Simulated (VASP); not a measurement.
# BaTiO3 in VASP: single point with PBE

Aim: the single point of BaTiO3 with PBE.

All numbers are computed with VASP 6.6.1; they aren't measurements. Logs are shortened: lines on timing, memory, paths and dates and some standing lists are left out, and cuts for length are marked.

**1. The cell of the first run**

The typed cell holds 5 atoms: a = 4.061 Å, b = 4.060 Å, c = 4.059 Å, α = 89.71°, β = 90.30°, γ = 90.30°.

**2. Single point, PBE**

Contents of INCAR:

```
SYSTEM = BaTiO3
PREC = Accurate
ENCUT = 520
EDIFF = 1E-6
ISMEAR = -1
SIGMA = 0.05
LREAL = .FALSE.
LASPH = .TRUE.
NELM = 60
ALGO = Normal
ISIF = 2
LWAVE = .FALSE.
LCHARG = .TRUE.
GGA = PE
LELF = .TRUE.
LVHAR = .TRUE.
NBANDS = 28
```

Contents of KPOINTS:

```
regular mesh
0
G
  6 6 6
  0 0 0
```

Contents of POSCAR:

```
BaTiO3
1.0
    4.0608549958     -0.0107034494     -0.0105751679
   -0.0107034494      4.0598413382      0.0104289422
   -0.0105751679      0.0104289422      4.0594127287
Ba Ti O
1 1 3
Direct
    0.4907244377      0.5092396678      0.5091735184
    0.9764095349      0.0234314107      1.0233229199
    0.5181004457     -0.0073472694     -0.0072936809
    0.0073743538      0.4819979248     -0.0073316718
    0.0073912279      0.9926782661      0.4821289244
```

Potentials or basis: VASP PAW PBE potentials, release 64 (Ba_sv, Ti_sv, O).

The run is started by

```bash
$ cat potpaw_PBE.64/Ba_sv/POTCAR potpaw_PBE.64/Ti_sv/POTCAR potpaw_PBE.64/O/POTCAR > POTCAR
$ mpirun -np 1 vasp_std > vasp.out
```

OUTCAR:

```text
SYSTEM = BaTiO3
   PREC = Accurate
   ENCUT = 520
   EDIFF = 1E-6
   ISMEAR = -1
   LREAL = .FALSE.
   LASPH = .TRUE.
   NELM = 60
   ISIF = 2
   GGA = PE

 ion  position               nearest neighbor table
   1  0.491  0.509  0.509-   3 2.78   4 2.78   5 2.78   3 2.87   4 2.87   5 2.87   3 2.87   5 2.87
                             4 2.87   3 2.98   4 2.98   5 2.98   2 3.43   2 3.48   2 3.48   2 3.48
   2  0.976  0.023  0.023-   3 1.87   4 1.87   5 1.87   5 2.21   4 2.21   3 2.21   1 3.43   1 3.48
                             1 3.48   1 3.48   1 3.54   1 3.55   1 3.55   1 3.63
   3  0.518  0.993  0.993-   2 1.87   2 2.21   1 2.78   1 2.87   1 2.87   1 2.98
   4  0.007  0.482  0.993-   2 1.87   2 2.21   1 2.78   1 2.87   1 2.87   1 2.98
   5  0.007  0.993  0.482-   2 1.87   2 2.21   1 2.78   1 2.87   1 2.87   1 2.98

  LATTYP: Found a triclinic cell.
 ALAT       =     5.7264308668
 B/A-ratio  =     0.7088952952
 C/A-ratio  =     1.0001103065
 COS(alpha) =     0.0000514609
 COS(beta)  =     0.4999660883
 COS(gamma) =     0.7052478698

  Lattice vectors:

 A1 = (   0.0001282815,  -4.0494123960,   4.0489837865)
 A2 = (  -0.0105751679,   0.0104289422,   4.0594127287)
 A3 = (  -4.0501515464,  -4.0491378888,   0.0001462257)

Analysis of symmetry for initial positions (statically):
=====================================================================
 Subroutine PRICEL returns:
 Original cell was already a primitive cell.

 Routine SETGRP: Setting up the symmetry group for a
 triclinic supercell.

 Subroutine GETGRP returns: Found  1 space group operations
 (whereof  1 operations were pure point group operations)
 out of a pool of  2 trial point group operations.

The static configuration has the point symmetry C_1 .

Analysis of symmetry for dynamics (positions and initial velocities):
=====================================================================
 Subroutine PRICEL returns:
 Original cell was already a primitive cell.

 Routine SETGRP: Setting up the symmetry group for a
 triclinic supercell.

 Subroutine GETGRP returns: Found  1 space group operations
 (whereof  1 operations were pure point group operations)
 out of a pool of  2 trial point group operations.

The dynamic configuration has the point symmetry C_1 .

 Subroutine INISYM returns: Found  1 space group operations
[... 93 lines left out ...]
 SYSTEM =  BaTiO3
   PREC   = accura    normal or accurate (medium, high low for compatibility)
   ISTART =      0    job   : 0-new  1-cont  2-samecut
   ICHARG =      2    charge: 1-file 2-atom 10-const
   ISPIN  =      1    spin polarized calculation?
   LNONCOLLINEAR =      F non collinear calculations
   LSORBIT =      F    spin-orbit coupling
   LASPH  =      T    aspherical Exc in radial PAW
   ENCUT  =  520.0 eV  38.22 Ry    6.18 a.u.   7.55  7.55  7.55*2*pi/ulx,y,z
   NELM   =     60;   NELMIN=  2; NELMDL= -5     # of ELM steps
   EDIFF  = 0.1E-05   stopping-criterion for ELM
   LREAL  =      F    real-space projection
[... 7 lines left out ...]
   TEBEG  =    0.0;   TEEND  =   0.0 temperature during run
   PSTRESS=    0.0 pullay stress
   NELECT =      40.0000    total number of electrons
   NUPDOWN=      -1.0000    fix difference up-down
   EMIN   =  10.00;   EMAX   =-10.00  energy-range for DOS
   EFERMI =   0.00;   METHOD = LEGACY
   ISMEAR =    -1;   SIGMA  =   0.05  broadening in eV -4-tet -1-fermi 0-gaus
   EFERMI_NEDOS =   21; number of points for ismear=-14 and -15
   IALGO  =     38    algorithm
   IMIX   =      4    mixing-type and parameters
     AMIX     =   0.40;   BMIX     =  1.00
     AMIX_MAG =   1.60;   BMIX_MAG =  1.00
  volume/ion in A,a.u.               =      13.38        90.32
  Fermi-wavevector in a.u.,A,eV,Ry     =   1.379011  2.605954 25.873823  1.901672
  Thomas-Fermi vector in A             =   2.504020
   LORBIT       =      0    0 simple, 1 ext, 2 COOP (PROOUT), +10 PAW based schemes
   GGA     = PE    functional components
   LHFCALC =     F    Hartree Fock is set to
   AEXX    =    0.0000 exact exchange contribution
   IVDW    =     0    specifies the selected vdW correction
   LEPSILON=     F    determine dielectric tensor
   LRPA    =     F    only Hartree local field effects (RPA)
 non-spin polarized calculation
  energy-cutoff  :      520.00
  volume of cell :       66.92
 maximum number of plane-waves:      1828
   NGX = 15   NGY = 15   NGZ = 15

 number of electron      40.0000002 magnetization

 Free energy of the ion-electron system (eV)
  ---------------------------------------------------
  ext. energy  EPLUGINS =         0.00000000
  ---------------------------------------------------
  free energy    TOTEN  =       -40.05496663 eV

  energy without entropy =      -40.05496663  energy(sigma->0) =      -40.05496663

 E-fermi :   4.6512     XC(G=0): -11.0068

 val. band max:        3.4276380150   @ k =   0.5000   0.5000   0.5000
 cond. band min:       6.0093799437   @ k =   0.0000   0.0000   0.0000
 fundamental gap:      2.5817419288
 Fermi energy:         4.6512023175

 k-point     1 :       0.0000    0.0000    0.0000
  band No.  band energies     occupation
      1     -52.8638      2.00000
      2     -29.1197      2.00000
      3     -29.1176      2.00000
      4     -29.1168      2.00000
      5     -21.4709      2.00000
      6     -13.2787      2.00000
[... 733 lines left out ...]
     27      11.2942      0.00000
     28      11.8992      0.00000

 [... further k-points ...]

------------------------ aborting loop because EDIFF is reached ----------------------------------------

  FORCE on cell =-STRESS in cart. coord.  units (eV):
  Direction    XX          YY          ZZ          XY          YZ          ZX
  --------------------------------------------------------------------------------------
  -------------------------------------------------------------------------------------
  Total        0.6384107      0.6382220      0.6293383      0.0111964     -0.0081225      0.0094066
  in kB       15.2837450     15.2792278     15.0665501      0.2680445     -0.1944562      0.2251957
  external PRESSURE =      15.2098410 kB  Pullay stress =       0.0000000 kB

 VOLUME and BASIS-vectors are now :
 -----------------------------------------------------------------------------
  energy-cutoff  :      520.00
  volume of cell :       66.92
      direct lattice vectors                 reciprocal lattice vectors
     4.060854996 -0.010703449 -0.010575168     0.246256933  0.000647593  0.000639860
    -0.010703449  4.059841338  0.010428942     0.000647593  0.246318373 -0.000631124
    -0.010575168  0.010428942  4.059412729     0.000639860 -0.000631124  0.246344340

 POSITION                                       TOTAL-FORCE (eV/Angst)
 -----------------------------------------------------------------------------------
      1.98193      2.06749      2.06707         0.024987     -0.026036     -0.025589
      3.96456      0.08492      0.08460         0.052225     -0.049999     -0.047740
      2.08281      4.03482      4.03468        -0.053750      0.011816      0.011682
      0.01429      1.96711      4.03460        -0.011706      0.053856      0.011612
      0.01429      4.03507      1.96743        -0.011757      0.010363      0.050035
 -----------------------------------------------------------------------------------
    total drift:                                0.000337     -0.000490     -0.000466

  FREE ENERGIE OF THE ION-ELECTRON SYSTEM (eV)
  ---------------------------------------------------
  free  energy   TOTEN  =       -40.0549666329 eV

  energy  without entropy=      -40.0549666329  energy(sigma->0) =      -40.05496663
```

It took 3 min on 1 thread of Intel Xeon Platinum 8488C (Sapphire Rapids), shared host; peak memory 0.32 GiB.

Results:

```yaml
Free_energy: -40.0550 eV
Pressure: 1.5 GPa
Largest_force: 0.087 eV/Å
Band_gap_on_the_k_mesh: 2.58 eV (least direct gap 3.12 eV)
```

Forces in eV/Å, atoms in the order of the input:
```
Ba   0.025 -0.026 -0.026
Ti   0.052 -0.050 -0.048
O   -0.054  0.012  0.012
O   -0.012  0.054  0.012
O   -0.012  0.010  0.050
```

Caveat: spin-orbit coupling is left out, which moves the levels of the heavy elements. A k mesh can miss the band edges.
